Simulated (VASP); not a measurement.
A run of VASP 6.6.1 is set up as follows.

Contents of INCAR:

```
SYSTEM = Ir
PREC = Accurate
ENCUT = 400
EDIFF = 1E-6
ISMEAR = 1
SIGMA = 0.1
LREAL = .FALSE.
LASPH = .TRUE.
NELM = 120
ALGO = Normal
ISIF = 2
LWAVE = .FALSE.
LCHARG = .FALSE.
GGA = PE
NBANDS = 30
GGA_COMPAT = .FALSE.
```

File KPOINTS:

```
regular mesh
0
G
  21 21 7
  0 0 0
```

File POSCAR:

```
Ir
1.0
    2.7365936796      0.0000000000      0.0000000000
   -1.3682968398      2.3699596464      0.0000000000
    0.0000000000      0.0000000000     11.1771213629
Ir
5
Direct
    0.0000000000      0.0000000000      0.0010729805
    0.3333333333      0.6666666667      0.2005677709
    0.6666666667      0.3333333333      0.4000000724
    0.0000000000      0.0000000000      0.5994323738
    0.3333333333      0.6666666667      0.7989271642
```

Potentials or basis: VASP PAW PBE potentials, release 64 (Ir).

Launch:

```sh
$ cat potpaw_PBE.64/Ir/POTCAR > POTCAR
$ mpirun -np 1 vasp_std > vasp.out
```

Q: Estimate the largest force.

A: 0.005 eV/Å.

Q: Predict the pressure.

A: 1.1 GPa.

Stress tensor (GPa, compression positive):
```
1.27 0.00 0.00
0.00 1.27 0.00
0.00 0.00 0.77
```

The PBE single point behind this (5 atoms in its input) took 6.7 min of wall time on one MPI rank of virtual AMD Turin. The host was shared with other jobs, which can slow a run.
